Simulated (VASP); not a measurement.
# Si4Mo2S in VASP: relaxation of the atoms with PBE

Aim: the relaxation of the atoms of Si4Mo2S with PBE.

Everything below comes from runs of VASP 6.6.1. Logs are shortened: lines on timing, memory, paths and dates and some standing lists are left out, and cuts for length are marked.

## Step 1: The cell of the first run

The cell holds a slab with vacuum, 7 atoms: a = 3.217 Å, b = 3.217 Å, c = 21.879 Å, α = 90.00°, β = 90.00°, γ = 90.00°.

## Step 2: Relaxation of the atoms, PBE

Input file INCAR:

```
PREC     = Accurate       # precision mode
ENCUT    = 520            # plane-wave cutoff, eV
EDIFF    = 1E-7           # SCF threshold, eV
ISMEAR   = 0              # smearing method
SIGMA    = 0.1            # smearing width, eV
LREAL    = F              # projectors in reciprocal space
LASPH    = T              # aspherical terms in the spheres
NELM     = 60             # most SCF steps
ALGO     = Fast           # electronic algorithm
ISIF     = 2              # what is computed and relaxed
LWAVE    = F              # write WAVECAR
LCHARG   = F              # write CHGCAR
LDIPOL   = T            
IDIPOL   = 3            
DIPOL    = 0.5 0.5 0.359
GGA      = PE             # functional
IBRION   = 2              # ionic algorithm
NSW      = 36             # ionic steps
EDIFFG   = -0.025         # ionic threshold
```

Input file KPOINTS:

```
Automatic mesh
0
Gamma
  8 8 1
```

Input file POSCAR:

```
Si4Mo2S
1.0
    3.2169717406      0.0000000000      0.0000000000
    0.0000000000      3.2169717406      0.0000000000
    0.0000000000      0.0000000000     21.8787970309
Si Mo S
4 2 1
Selective dynamics
Direct
    0.0000000000      0.0000000000      0.1828254083  F F F
    0.0000000000      0.0000000000      0.3015081460  F F F
    0.5000000000      0.5000000000      0.3593659940  F F F
    0.5000000000      0.5000000000      0.4743769512  F F F
    0.5000000000      0.5000000000      0.2421667771  F F F
    0.0000000000      0.0000000000      0.4192862009  F F F
    0.7500000000      1.0000000000      0.5349488295  F F T
```

Potentials or basis: VASP PAW PBE potentials, release 64 (Si, Mo_sv, S).

Launch:

```sh
cat potpaw_PBE.64/Si/POTCAR potpaw_PBE.64/Mo_sv/POTCAR potpaw_PBE.64/S/POTCAR > POTCAR
mpirun -np 1 vasp_std > vasp.out
```

OUTCAR:

```text
PREC = Accurate
   ENCUT = 520
   EDIFF = 1E-7
   ISMEAR = 0
   LREAL = F
   LASPH = T
   NELM = 60
   ISIF = 2
   GGA = PE
   IBRION = 2
   NSW = 36
   EDIFFG = -0.025

 ion  position               nearest neighbor table
   1  0.000  0.000  0.183-   2 2.60   5 2.62   5 2.62   5 2.62   5 2.62
   2  0.000  0.000  0.302-   6 2.58   1 2.60   3 2.60   3 2.60   3 2.60   3 2.60   5 2.62   5 2.62
                             5 2.62   5 2.62
   3  0.500  0.500  0.359-   4 2.52   5 2.56   2 2.60   2 2.60   2 2.60   2 2.60   6 2.63   6 2.63
                             6 2.63   6 2.63
   4  0.500  0.500  0.474-   7 2.23   7 2.23   3 2.52   6 2.57   6 2.57   6 2.57   6 2.57
   5  0.500  0.500  0.242-   3 2.56   1 2.62   1 2.62   1 2.62   1 2.62   2 2.62   2 2.62   2 2.62
                             2 2.62
   6  0.000  0.000  0.419-   4 2.57   4 2.57   4 2.57   4 2.57   2 2.58   3 2.63   3 2.63   3 2.63
                             3 2.63   7 2.66
   7  0.750  0.000  0.535-   4 2.23   4 2.23   6 2.66

  LATTYP: Found a simple tetragonal cell.
 ALAT       =     3.2169717406
 C/A-ratio  =     6.8010535358

  Lattice vectors:

 A1 = (   3.2169717406,   0.0000000000,   0.0000000000)
 A2 = (   0.0000000000,   3.2169717406,   0.0000000000)
 A3 = (   0.0000000000,   0.0000000000,  21.8787970309)

Analysis of symmetry for initial positions (statically):
=====================================================================
 Subroutine PRICEL returns:
 Original cell was already a primitive cell.

 Routine SETGRP: Setting up the symmetry group for a
 simple tetragonal supercell.

 Subroutine GETGRP returns: Found  2 space group operations
 (whereof  2 operations were pure point group operations)
 out of a pool of 16 trial point group operations.

The static configuration has the point symmetry C_1h.

Analysis of symmetry for dynamics (positions and initial velocities):
=====================================================================
 Subroutine PRICEL returns:
 Original cell was already a primitive cell.

 Routine SETGRP: Setting up the symmetry group for a
 simple tetragonal supercell.

 Subroutine GETGRP returns: Found  2 space group operations
 (whereof  2 operations were pure point group operations)
 out of a pool of 16 trial point group operations.

The dynamic configuration has the point symmetry C_1h.

Analysis of constrained symmetry for selective dynamics:
=====================================================================
 Subroutine PRICEL returns:
 Original cell was already a primitive cell.

 Routine SETGRP: Setting up the symmetry group for a
 simple tetragonal supercell.

 Subroutine GETGRP returns: Found  2 space group operations
 (whereof  2 operations were pure point group operations)
 out of a pool of 16 trial point group operations.

The constrained configuration has the point symmetry C_1h.

 Subroutine INISYM returns: Found  2 space group operations
 (whereof  2 operations are pure point group operations),
 and found     1 'primitive' translations

----------------------------------------------------------------------------------------

                                     Primitive cell

  volume of cell :     226.4216

  direct lattice vectors                    reciprocal lattice vectors
     3.216971741  0.000000000  0.000000000     0.310851347  0.000000000  0.000000000
     0.000000000  3.216971741  0.000000000     0.000000000  0.310851347  0.000000000
     0.000000000  0.000000000 21.878797031     0.000000000  0.000000000  0.045706352

  length of vectors
     3.216971741  3.216971741 21.878797031     0.310851347  0.310851347  0.045706352

  position of ions in fractional coordinates (direct lattice)
     0.000000000  0.000000000  0.182825408
     0.000000000  0.000000000  0.301508146
     0.500000000  0.500000000  0.359365994
     0.500000000  0.500000000  0.474376951
     0.500000000  0.500000000  0.242166777
     0.000000000  0.000000000  0.419286201
     0.750000000  0.000000000  0.534948830

  ion indices of the primitive-cell ions
   primitive index   ion index
                 1           1
                 2           2
                 3           3
                 4           4
                 5           5
                 6           6
                 7           7

----------------------------------------------------------------------------------------

 KPOINTS: Automatic mesh

Automatic generation of k-mesh.
 Grid dimensions read from file:
 generate k-points for:    8    8    1

 Generating k-lattice:

  Cartesian coordinates                     Fractional coordinates (reciprocal lattice)
     0.038856418  0.000000000  0.000000000     0.125000000  0.000000000  0.000000000
     0.000000000  0.038856418  0.000000000     0.000000000  0.125000000  0.000000000
     0.000000000  0.000000000  0.045706352     0.000000000  0.000000000  1.000000000

  Length of vectors
     0.038856418  0.038856418  0.045706352

  Shift w.r.t. Gamma in fractional coordinates (k-lattice)
     0.000000000  0.000000000  0.000000000

 Subroutine IBZKPT returns following result:
 ===========================================

 Found     25 irreducible k-points:

 Following reciprocal coordinates:
            Coordinates               Weight
  0.000000  0.000000  0.000000      1.000000
  0.125000  0.000000  0.000000      2.000000
  0.000000  0.125000  0.000000      2.000000
  0.250000  0.000000  0.000000      2.000000
  0.000000  0.250000  0.000000      2.000000
  0.375000  0.000000  0.000000      2.000000
[... 16 lines left out ...]
  0.500000  0.375000  0.000000      2.000000
 -0.375000  0.500000  0.000000      2.000000
   k-points           NKPTS =     25   k-points in BZ     NKDIM =     25   number of bands    NBANDS=     30
   number of dos      NEDOS =    301   number of ions     NIONS =      7
   total plane-waves  NPLWV =  96768
   dimension x,y,z NGX =    24 NGY =   24 NGZ =  168
   dimension x,y,z NGXF=    48 NGYF=   48 NGZF=  336
   ions per type =               4   2   1
   NGX,Y,Z   is equivalent  to a cutoff of  12.40, 12.40, 12.77 a.u.
   NGXF,Y,Z  is equivalent  to a cutoff of  24.81, 24.81, 25.53 a.u.
 SYSTEM =  unknown system
   PREC   = accura    normal or accurate (medium, high low for compatibility)
   ISTART =      0    job   : 0-new  1-cont  2-samecut
   ICHARG =      2    charge: 1-file 2-atom 10-const
   ISPIN  =      1    spin polarized calculation?
   LNONCOLLINEAR =      F non collinear calculations
   LSORBIT =      F    spin-orbit coupling
   LASPH  =      T    aspherical Exc in radial PAW
   ENCUT  =  520.0 eV  38.22 Ry    6.18 a.u.   5.98  5.98 40.68*2*pi/ulx,y,z
   NELM   =     60;   NELMIN=  2; NELMDL= -5     # of ELM steps
   EDIFF  = 0.1E-06   stopping-criterion for ELM
   LREAL  =      F    real-space projection
   EDIFFG = -.3E-01   stopping-criterion for IOM
   NSW    =     36    number of steps for IOM
   IBRION =      2    ionic relax: 0-MD 1-quasi-New 2-CG
   NFREE  =      1    steps in history (QN), initial steepest desc. (CG)
   ISIF   =      2    stress and relaxation
   ISYM   =      2    0-nonsym 1-usesym 2-fastsym
   POTIM  = 0.5000    time-step for ionic-motion
   TEBEG  =    0.0;   TEEND  =   0.0 temperature during run
   PSTRESS=    0.0 pullay stress
   NELECT =      50.0000    total number of electrons
   NUPDOWN=      -1.0000    fix difference up-down
   EMIN   =  10.00;   EMAX   =-10.00  energy-range for DOS
   EFERMI =   0.00;   METHOD = LEGACY
   ISMEAR =     0;   SIGMA  =   0.10  broadening in eV -4-tet -1-fermi 0-gaus
   EFERMI_NEDOS =   21; number of points for ismear=-14 and -15
   IALGO  =     68    algorithm
   IMIX   =      4    mixing-type and parameters
     AMIX     =   0.40;   BMIX     =  1.00
     AMIX_MAG =   1.60;   BMIX_MAG =  1.00
  volume/ion in A,a.u.               =      32.35       218.28
  Fermi-wavevector in a.u.,A,eV,Ry     =   0.989522  1.869926 13.322200  0.979154
  Thomas-Fermi vector in A             =   2.121127
   LORBIT       =      0    0 simple, 1 ext, 2 COOP (PROOUT), +10 PAW based schemes
   GGA     = PE    functional components
   LHFCALC =     F    Hartree Fock is set to
   AEXX    =    0.0000 exact exchange contribution
   IVDW    =     0    specifies the selected vdW correction
   LEPSILON=     F    determine dielectric tensor
   LRPA    =     F    only Hartree local field effects (RPA)
 conjugate gradient relaxation of ions
 non-spin polarized calculation
 RMM-DIIS sequential band-by-band and
 Gauss-broadening in eV      SIGMA  =   0.10
  energy-cutoff  :      520.00
  volume of cell :      226.42
 maximum number of plane-waves:      6156
   NGX = 11   NGY = 11   NGZ = 81

 dipolmoment           0.000000      0.000000     -0.003456 electrons x Angstroem

--------------------------------------- Ionic step        1  -------------------------------------------

 number of electron      50.0000006 magnetization

 Free energy of the ion-electron system (eV)
  ---------------------------------------------------
  ext. energy  EPLUGINS =         0.00000000
  ---------------------------------------------------
  free energy    TOTEN  =       -48.69330254 eV

  energy without entropy =      -48.67632654  energy(sigma->0) =      -48.68481454

------------------------ aborting loop because EDIFF is reached ----------------------------------------

  FORCE on cell =-STRESS in cart. coord.  units (eV):
  Direction    XX          YY          ZZ          XY          YZ          ZX
  --------------------------------------------------------------------------------------
  -------------------------------------------------------------------------------------
  Total        3.3601696     -0.5316946      1.4795203      0.0000000      0.0000000      0.4571181
  in kB       23.7768242     -3.7623126     10.4692019      0.0000000      0.0000000      3.2346037
  external PRESSURE =      10.1612378 kB  Pullay stress =       0.0000000 kB
[... 69 lines left out ...]
--------------------------------------- Ionic step        3  -------------------------------------------

 number of electron      50.0000007 magnetization

 dipolmoment           0.000000      0.000000      0.018967 electrons x Angstroem

 Free energy of the ion-electron system (eV)
  ---------------------------------------------------
  ext. energy  EPLUGINS =         0.00000000
  ---------------------------------------------------
  free energy    TOTEN  =       -48.69524765 eV

  energy without entropy =      -48.67846215  energy(sigma->0) =      -48.68685490

 E-fermi :   2.1400     XC(G=0):  -6.0020

 val. band max:        2.1373303555   @ k =   0.2500   0.0000   0.0000
 cond. band min:       2.1527408586   @ k =   0.5000   0.1250   0.0000
 fundamental gap:      0.0154105032
 Fermi energy:         2.1400140204

 k-point     1 :       0.0000    0.0000    0.0000
  band No.  band energies     occupation
      1     -58.4380      2.00000
      2     -58.3355      2.00000
      3     -32.6543      2.00000
      4     -32.5669      2.00000
      5     -32.4820      2.00000
      6     -32.4468      2.00000
[... 781 lines left out ...]
     29       4.5187      0.00000
     30       4.5209      0.00000

 [... further k-points ...]

------------------------ aborting loop because EDIFF is reached ----------------------------------------

 vacuum level on the upper side and lower side of the slab       (xc-potential included)         0.014        -0.309

  FORCE on cell =-STRESS in cart. coord.  units (eV):
  Direction    XX          YY          ZZ          XY          YZ          ZX
  --------------------------------------------------------------------------------------
  -------------------------------------------------------------------------------------
  Total        3.2801159     -0.6607745      1.0821486      0.0000000      0.0000000      0.4001522
  in kB       23.2103584     -4.6756922      7.6573685      0.0000000      0.0000000      2.8315085
  external PRESSURE =       8.7306782 kB  Pullay stress =       0.0000000 kB
[... 22 lines left out ...]
  FREE ENERGIE OF THE ION-ELECTRON SYSTEM (eV)
  ---------------------------------------------------
  free  energy   TOTEN  =       -48.6952476489 eV

  energy  without entropy=      -48.6784621454  energy(sigma->0) =      -48.68685490

 reached required accuracy - stopping structural energy minimisation

 vacuum level on the upper side and lower side of the slab         6.915         6.584
```

Wall time 11 min (1 thread of Oxide Virtual Turin-like, shared host); peak memory 0.37 GiB.

What came out:

```yaml
Free_energy: -48.6952 eV
Energy_gained_by_relaxing: 0.3 meV/atom
Ionic_steps: 3
Band_gap_on_the_k_mesh: zero (bands 25 and 26 overlap by 0.54 eV)
```

The path:
```
step  energy change (eV)  largest force on free atoms (eV/Å)  pressure (GPa)
   1              0.0000                              0.2211            1.02
   2             -0.0016                              0.0872            0.93
   3             -0.0019                              0.0012            0.87
```

Final structure:
```
Si Mo S
1.0
     3.21697    0.00000    0.00000
     0.00000    3.21697    0.00000
     0.00000    0.00000   21.87880
Si Mo S
4 2 1
Direct
  0.00000 0.00000 0.18283
  0.00000 0.00000 0.30151
  0.50000 0.50000 0.35937
  0.50000 0.50000 0.47438
  0.50000 0.50000 0.24217
  0.00000 0.00000 0.41929
  0.75000 0.00000 0.53575
```
